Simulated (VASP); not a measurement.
# Si3C4 in VASP: notebook

Runs on Si3C4. Level: PBE. Tasks: relaxation of the atoms.

All numbers are computed with VASP 6.6.1; they aren't measurements. Logs are shortened: lines on timing, memory, paths and dates and some standing lists are left out, and cuts for length are marked.

### 1 The cell of the first run

The cell holds a slab with vacuum, 7 atoms: a = 3.097 Å, b = 3.097 Å, c = 20.970 Å, α = 90.00°, β = 90.00°, γ = 90.00°.

### 2 Relaxation of the atoms, PBE, collinear spin

INCAR

```
PREC = Accurate
ENCUT = 520
EDIFF = 1E-7
ISMEAR = 0
SIGMA = 0.05
LREAL = False
LASPH = True
NELM = 150
ALGO = Normal
ISIF = 2
LWAVE = False
LCHARG = False
ISPIN = 2
MAGMOM = 0 0 0 2 0 0 0
LORBIT = 11
LDIPOL = True
IDIPOL = 3
DIPOL = 0.5 0.5 0.351
GGA = PE
IBRION = 2
NSW = 36
EDIFFG = -0.025
KPAR = 4
```

KPOINTS

```
regular mesh
0
Gamma
  9 9 1
```

POSCAR

```
Si3C4
1.0
    3.0967390168      0.0000000000      0.0000000000
    0.0000000000      3.0967390168      0.0000000000
    0.0000000000      0.0000000000     20.9699133985
C Si
4 3
Selective dynamics
Direct
    0.0000000000      0.5000000000      0.1907494764  F F F
    0.5000000000      0.0000000000      0.2951717082  F F F
    0.0000000000      0.5000000000      0.3986724483  F F F
    0.5000000000      0.7500000000      0.5321928252  F F T
    0.5000000000      0.5000000000      0.2429605923  F F F
    0.0000000000      0.0000000000      0.3461922397  F F F
    0.5000000000      0.5000000000      0.4515952555  F F F
```

Potentials or basis: VASP PAW PBE potentials, release 64 (C, Si).

Started as:

```bash
$ cat potpaw_PBE.64/C/POTCAR potpaw_PBE.64/Si/POTCAR > POTCAR
$ mpirun -np 4 vasp_std > vasp.out
```

OUTCAR:

```text
PREC = Accurate
   ENCUT = 520
   EDIFF = 1E-7
   ISMEAR = 0
   LREAL = False
   LASPH = True
   NELM = 150
   ISIF = 2
   ISPIN = 2
   LORBIT = 11
   GGA = PE
   IBRION = 2
   NSW = 36
   EDIFFG = -0.025

 ion  position               nearest neighbor table
   1  0.000  0.500  0.191-   5 1.90   5 1.90
   2  0.500  0.000  0.295-   6 1.88   6 1.88   5 1.90   5 1.90
   3  0.000  0.500  0.399-   6 1.90   6 1.90   7 1.91   7 1.91
   4  0.500  0.750  0.532-   7 1.86
   5  0.500  0.500  0.243-   1 1.90   2 1.90   2 1.90   1 1.90   6 3.08   6 3.08   6 3.08   6 3.08

   6  0.000  0.000  0.346-   2 1.88   2 1.88   3 1.90   3 1.90   5 3.08   5 3.08   5 3.08   5 3.08
                             7 3.11   7 3.11   7 3.11   7 3.11
   7  0.500  0.500  0.452-   4 1.86   3 1.91   3 1.91   6 3.11   6 3.11   6 3.11   6 3.11

  LATTYP: Found a simple tetragonal cell.
 ALAT       =     3.0967390168
 C/A-ratio  =     6.7716114547

  Lattice vectors:

 A1 = (   3.0967390168,   0.0000000000,   0.0000000000)
 A2 = (   0.0000000000,   3.0967390168,   0.0000000000)
 A3 = (   0.0000000000,   0.0000000000,  20.9699133985)

Analysis of symmetry for initial positions (statically):
=====================================================================
 Subroutine PRICEL returns:
 Original cell was already a primitive cell.

 Routine SETGRP: Setting up the symmetry group for a
 simple tetragonal supercell.

 Subroutine GETGRP returns: Found  2 space group operations
 (whereof  2 operations were pure point group operations)
 out of a pool of 16 trial point group operations.

The static configuration has the point symmetry C_1h.

Analysis of symmetry for dynamics (positions and initial velocities):
=====================================================================
 Subroutine PRICEL returns:
 Original cell was already a primitive cell.

 Routine SETGRP: Setting up the symmetry group for a
 simple tetragonal supercell.

 Subroutine GETGRP returns: Found  2 space group operations
 (whereof  2 operations were pure point group operations)
 out of a pool of 16 trial point group operations.

The dynamic configuration has the point symmetry C_1h.

Analysis of constrained symmetry for selective dynamics:
=====================================================================
 Subroutine PRICEL returns:
 Original cell was already a primitive cell.

 Routine SETGRP: Setting up the symmetry group for a
 simple tetragonal supercell.

 Subroutine GETGRP returns: Found  2 space group operations
 (whereof  2 operations were pure point group operations)
 out of a pool of 16 trial point group operations.

The constrained configuration has the point symmetry C_1h.

Analysis of structural, dynamic, and magnetic symmetry:
=====================================================================
 Subroutine PRICEL returns:
 Original cell was already a primitive cell.

 Routine SETGRP: Setting up the symmetry group for a
 simple tetragonal supercell.

 Subroutine GETGRP returns: Found  2 space group operations
 (whereof  2 operations were pure point group operations)
 out of a pool of 16 trial point group operations.

The overall configuration has the point symmetry C_1h.

 Subroutine INISYM returns: Found  2 space group operations
 (whereof  2 operations are pure point group operations),
 and found     1 'primitive' translations

----------------------------------------------------------------------------------------

                                     Primitive cell

  volume of cell :     201.0971

  direct lattice vectors                    reciprocal lattice vectors
     3.096739017  0.000000000  0.000000000     0.322920335  0.000000000  0.000000000
     0.000000000  3.096739017  0.000000000     0.000000000  0.322920335  0.000000000
     0.000000000  0.000000000 20.969913399     0.000000000  0.000000000  0.047687369

  length of vectors
     3.096739017  3.096739017 20.969913399     0.322920335  0.322920335  0.047687369

  position of ions in fractional coordinates (direct lattice)
     0.000000000  0.500000000  0.190749476
     0.500000000  0.000000000  0.295171708
     0.000000000  0.500000000  0.398672448
     0.500000000  0.750000000  0.532192825
     0.500000000  0.500000000  0.242960592
     0.000000000  0.000000000  0.346192240
     0.500000000  0.500000000  0.451595256

  ion indices of the primitive-cell ions
   primitive index   ion index
                 1           1
                 2           2
                 3           3
                 4           4
                 5           5
                 6           6
                 7           7

----------------------------------------------------------------------------------------

 KPOINTS: regular mesh

Automatic generation of k-mesh.
 Grid dimensions read from file:
 generate k-points for:    9    9    1

 Generating k-lattice:

  Cartesian coordinates                     Fractional coordinates (reciprocal lattice)
     0.035880037  0.000000000  0.000000000     0.111111111  0.000000000  0.000000000
     0.000000000  0.035880037  0.000000000     0.000000000  0.111111111  0.000000000
     0.000000000  0.000000000  0.047687369     0.000000000  0.000000000  1.000000000

  Length of vectors
     0.035880037  0.035880037  0.047687369

  Shift w.r.t. Gamma in fractional coordinates (k-lattice)
     0.000000000  0.000000000  0.000000000

 Subroutine IBZKPT returns following result:
 ===========================================

 Found     25 irreducible k-points:

 Following reciprocal coordinates:
            Coordinates               Weight
  0.000000  0.000000  0.000000      1.000000
  0.111111  0.000000  0.000000      2.000000
  0.000000  0.111111  0.000000      2.000000
  0.222222  0.000000  0.000000      2.000000
  0.000000  0.222222  0.000000      2.000000
  0.333333  0.000000  0.000000      2.000000
[... 16 lines left out ...]
  0.444444  0.333333  0.000000      4.000000
 -0.333333  0.444444  0.000000      4.000000
   k-points           NKPTS =     25   k-points in BZ     NKDIM =     25   number of bands    NBANDS=     19
   number of dos      NEDOS =    301   number of ions     NIONS =      7
   total plane-waves  NPLWV =  92160
   dimension x,y,z NGX =    24 NGY =   24 NGZ =  160
   dimension x,y,z NGXF=    48 NGYF=   48 NGZF=  320
   ions per type =               4   3
   NGX,Y,Z   is equivalent  to a cutoff of  12.88, 12.88, 12.68 a.u.
   NGXF,Y,Z  is equivalent  to a cutoff of  25.77, 25.77, 25.37 a.u.
 SYSTEM =  unknown system
   PREC   = accura    normal or accurate (medium, high low for compatibility)
   ISTART =      0    job   : 0-new  1-cont  2-samecut
   ICHARG =      2    charge: 1-file 2-atom 10-const
   ISPIN  =      2    spin polarized calculation?
   LNONCOLLINEAR =      F non collinear calculations
   LSORBIT =      F    spin-orbit coupling
   LASPH  =      T    aspherical Exc in radial PAW
   ENCUT  =  520.0 eV  38.22 Ry    6.18 a.u.   5.76  5.76 38.99*2*pi/ulx,y,z
   NELM   =    150;   NELMIN=  2; NELMDL= -5     # of ELM steps
   EDIFF  = 0.1E-06   stopping-criterion for ELM
   LREAL  =      F    real-space projection
   EDIFFG = -.3E-01   stopping-criterion for IOM
   NSW    =     36    number of steps for IOM
   IBRION =      2    ionic relax: 0-MD 1-quasi-New 2-CG
   NFREE  =      1    steps in history (QN), initial steepest desc. (CG)
   ISIF   =      2    stress and relaxation
   ISYM   =      2    0-nonsym 1-usesym 2-fastsym
   POTIM  = 0.5000    time-step for ionic-motion
   TEBEG  =    0.0;   TEEND  =   0.0 temperature during run
   PSTRESS=    0.0 pullay stress
   NELECT =      28.0000    total number of electrons
   NUPDOWN=      -1.0000    fix difference up-down
   EMIN   =  10.00;   EMAX   =-10.00  energy-range for DOS
   EFERMI =   0.00;   METHOD = LEGACY
   ISMEAR =     0;   SIGMA  =   0.05  broadening in eV -4-tet -1-fermi 0-gaus
   EFERMI_NEDOS =   21; number of points for ismear=-14 and -15
   IALGO  =     38    algorithm
   IMIX   =      4    mixing-type and parameters
     AMIX     =   0.40;   BMIX     =  1.00
     AMIX_MAG =   1.60;   BMIX_MAG =  1.00
  volume/ion in A,a.u.               =      28.73       193.87
  Fermi-wavevector in a.u.,A,eV,Ry     =   0.848514  1.603459  9.795863  0.719976
  Thomas-Fermi vector in A             =   1.964189
   LORBIT       =     11    0 simple, 1 ext, 2 COOP (PROOUT), +10 PAW based schemes
   GGA     = PE    functional components
   LHFCALC =     F    Hartree Fock is set to
   AEXX    =    0.0000 exact exchange contribution
   IVDW    =     0    specifies the selected vdW correction
   LEPSILON=     F    determine dielectric tensor
   LRPA    =     F    only Hartree local field effects (RPA)
 conjugate gradient relaxation of ions
 spin polarized calculation
 Gauss-broadening in eV      SIGMA  =   0.05
  energy-cutoff  :      520.00
  volume of cell :      201.10
 maximum number of plane-waves:      5438
   NGX = 11   NGY = 11   NGZ = 77

 dipolmoment           0.000000      0.000000     -0.006220 electrons x Angstroem

--------------------------------------- Ionic step        1  -------------------------------------------

 number of electron      27.9999998 magnetization       0.1799690

 Free energy of the ion-electron system (eV)
  ---------------------------------------------------
  ext. energy  EPLUGINS =         0.00000000
  ---------------------------------------------------
  free energy    TOTEN  =       -44.38860114 eV

  energy without entropy =      -44.38649118  energy(sigma->0) =      -44.38754616

------------------------ aborting loop because EDIFF is reached ----------------------------------------

  FORCE on cell =-STRESS in cart. coord.  units (eV):
  Direction    XX          YY          ZZ          XY          YZ          ZX
  --------------------------------------------------------------------------------------
  -------------------------------------------------------------------------------------
  Total       -1.0493253     -3.4080410     -2.7097748      0.0000000      1.6437065      0.0000000
  in kB       -8.3601653    -27.1524824    -21.5892686      0.0000000     13.0957086      0.0000000
  external PRESSURE =     -19.0339721 kB  Pullay stress =       0.0000000 kB
[... 69 lines left out ...]
--------------------------------------- Ionic step        3  -------------------------------------------

 number of electron      27.9999998 magnetization       0.2000777

 dipolmoment           0.000000      0.000000      0.046742 electrons x Angstroem

 Free energy of the ion-electron system (eV)
  ---------------------------------------------------
  ext. energy  EPLUGINS =         0.00000000
  ---------------------------------------------------
  free energy    TOTEN  =       -44.39104883 eV

  energy without entropy =      -44.38913977  energy(sigma->0) =      -44.39009430

 E-fermi :  -2.0042     XC(G=0):  -5.0682

 val. band max:       -2.0116391710   @ k =   0.4444   0.4444   0.0000
 cond. band min:      -1.9852458382   @ k =   0.3333   0.0000   0.0000
 fundamental gap:      0.0263933328
 Fermi energy:        -2.0041546798

 spin component 1

 k-point     1 :       0.0000    0.0000    0.0000
  band No.  band energies     occupation
      1     -17.3170      1.00000
      2     -15.5738      1.00000
      3     -13.1522      1.00000
      4     -12.0826      1.00000
      5      -8.3096      1.00000
      6      -5.4657      1.00000
[... 505 lines left out ...]
      6      -8.5917      1.00000
[... 11 lines left out ...]
     18       1.4759      0.00000
     19       2.7176      0.00000

 [... further k-points ...]

 spin component 2

 k-point     1 :       0.0000    0.0000    0.0000
  band No.  band energies     occupation
      1     -17.3092      1.00000
      2     -15.5581      1.00000
      3     -13.0878      1.00000
      4     -11.9973      1.00000
      5      -8.2664      1.00000
      6      -5.4215      1.00000
[... 505 lines left out ...]
      6      -8.5831      1.00000
[... 11 lines left out ...]
     18       1.5285      0.00000
     19       2.7352      0.00000

 [... further k-points ...]

------------------------ aborting loop because EDIFF is reached ----------------------------------------

 vacuum level on the upper side and lower side of the slab       (xc-potential included)         0.414        -0.448

  FORCE on cell =-STRESS in cart. coord.  units (eV):
  Direction    XX          YY          ZZ          XY          YZ          ZX
  --------------------------------------------------------------------------------------
  -------------------------------------------------------------------------------------
  Total       -1.0517634     -3.3306733     -2.2662112      0.0000000      1.8443486      0.0000000
  in kB       -8.3795901    -26.5360803    -18.0553172      0.0000000     14.6942611      0.0000000
  external PRESSURE =     -17.6569958 kB  Pullay stress =       0.0000000 kB
[... 22 lines left out ...]
  FREE ENERGIE OF THE ION-ELECTRON SYSTEM (eV)
  ---------------------------------------------------
  free  energy   TOTEN  =       -44.3910488252 eV

  energy  without entropy=      -44.3891397720  energy(sigma->0) =      -44.39009430

 reached required accuracy - stopping structural energy minimisation

 vacuum level on the upper side and lower side of the slab         6.052         5.165

 total charge

# of ion       s       p       d       tot
------------------------------------------
    1        0.913   1.326   0.000   2.239
    2        0.846   1.684   0.000   2.530
    3        0.845   1.658   0.000   2.503
    4        1.022   1.070   0.000   2.091
    5        0.711   0.961   0.000   1.672
    6        0.712   0.953   0.000   1.665
    7        0.749   0.907   0.000   1.656
--------------------------------------------------
tot          5.798   8.559   0.000  14.357

 magnetization (x)

# of ion       s       p       d       tot
------------------------------------------
    1        0.001   0.006   0.000   0.007
    2       -0.000   0.003   0.000   0.003
    3        0.001   0.009   0.000   0.010
    4        0.008   0.072   0.000   0.080
    5       -0.000   0.001   0.000   0.001
    6       -0.001   0.002   0.000   0.001
    7       -0.002  -0.001   0.000  -0.003
--------------------------------------------------
tot          0.007   0.092   0.000   0.099
```

Run time: 4.9 min. Hardware: 4 MPI ranks of Intel Xeon Platinum 8259CL at 2.50GHz (Skylake/Cascade Lake), shared host; peak memory 0.44 GiB.

What came out:

* Free energy: -44.3910 eV
* Energy gained by relaxing: 0.3 meV/atom
* Ionic steps: 3
* Net moment: 0.20 μB per cell
* Site moments: C +0.01, +0.00, +0.08 (each value once); Si +0.00, -0.00 (each value once) μB
* Valence electrons inside the program's atomic spheres: C 2.24, 2.53, 2.50, 2.09; Si 1.67, 1.66 (each value once)

Step by step:
| step | energy change (eV) | largest force on free atoms (eV/Å) | pressure (GPa) |
| --- | --- | --- | --- |
| 1 | 0.0000 | 0.2632 | -1.90 |
| 2 | -0.0022 | 0.0830 | -1.81 |
| 3 | -0.0024 | 0.0008 | -1.77 |

Final structure:
```
C Si
1.0
     3.09674    0.00000    0.00000
     0.00000    3.09674    0.00000
     0.00000    0.00000   20.96991
C Si
4 3
Direct
  0.00000 0.50000 0.19075
  0.50000 0.00000 0.29517
  0.00000 0.50000 0.39867
  0.50000 0.75000 0.53132
  0.50000 0.50000 0.24296
  0.00000 0.00000 0.34619
  0.50000 0.50000 0.45160
```

### 3 Relaxation of the atoms, PBE, collinear spin

Edit INCAR of step 2 so:

```diff
@@ -2,3 +2,3 @@
 ENCUT = 520
-EDIFF = 1E-7
+EDIFF = 1E-6
 ISMEAR = 0
```

KPOINTS

```
Automatic mesh
0
Gamma
  9 9 1
```

Edit POSCAR of step 2 so:

```diff
@@ -12,3 +12,3 @@
     0.0000000000      0.5000000000      0.3986724483  F F F
-    0.5000000000      0.7500000000      0.5321928252  F F T
+    0.7500000000      0.5000000000      0.5321928252  F F T
     0.5000000000      0.5000000000      0.2429605923  F F F
```

Potentials or basis: VASP PAW PBE potentials, release 64 (C, Si).

Started as:

```bash
$ cat potpaw_PBE.64/C/POTCAR potpaw_PBE.64/Si/POTCAR > POTCAR
$ mpirun -np 4 vasp_std > vasp.out
```

It took 4 min on 4 MPI ranks of Intel Xeon Platinum 8259CL at 2.50GHz (Skylake/Cascade Lake), shared host; peak memory 0.44 GiB.

It converged, with:

```yaml
Free_energy: -43.9881 eV
Energy_gained_by_relaxing: 0.9 meV/atom
Ionic_steps: 3
Net_moment: 0.54 μB per cell
Site_moments: C -0.00, +0.03, +0.26 (each value once); Si +0.00, -0.01 (each value once) μB
Valence_electrons_inside_the_program's_atomic_spheres: C 2.23, 2.52, 2.50, 2.11; Si 1.67, 1.66 (each value once)
```

Step by step:
```tsv
step	energy change (eV)	largest force on free atoms (eV/Å)	pressure (GPa)
1	0.0000	0.4082	-1.87
2	-0.0055	0.1434	-1.72
3	-0.0062	0.0020	-1.64
```

Final structure:
```
C Si
1.0
     3.09674    0.00000    0.00000
     0.00000    3.09674    0.00000
     0.00000    0.00000   20.96991
C Si
4 3
Direct
  0.00000 0.50000 0.19075
  0.50000 0.00000 0.29517
  0.00000 0.50000 0.39867
  0.75000 0.50000 0.53079
  0.50000 0.50000 0.24296
  0.00000 0.00000 0.34619
  0.50000 0.50000 0.45160
```

Levels at points of the mesh, in eV from the Fermi level:
Spin up:
```tsv
k point	band 10	band 11	band 12	band 13	band 14	band 15	band 16	band 17	band 18	band 19
(0.00, 0.00, 0.00)	-1.97	-1.47	-0.39	-0.27	0.79	1.20	1.75	1.94	2.73	4.00
```
Spin down:
```csv
k point,band 11,band 12,band 13,band 14,band 15,band 16,band 17,band 18
"(0.00, 0.00, 0.00)",-1.08,-0.39,-0.23,1.31,1.49,1.76,2.33,2.78
```

Caveat: a moment this small can come from the mesh or the smearing.
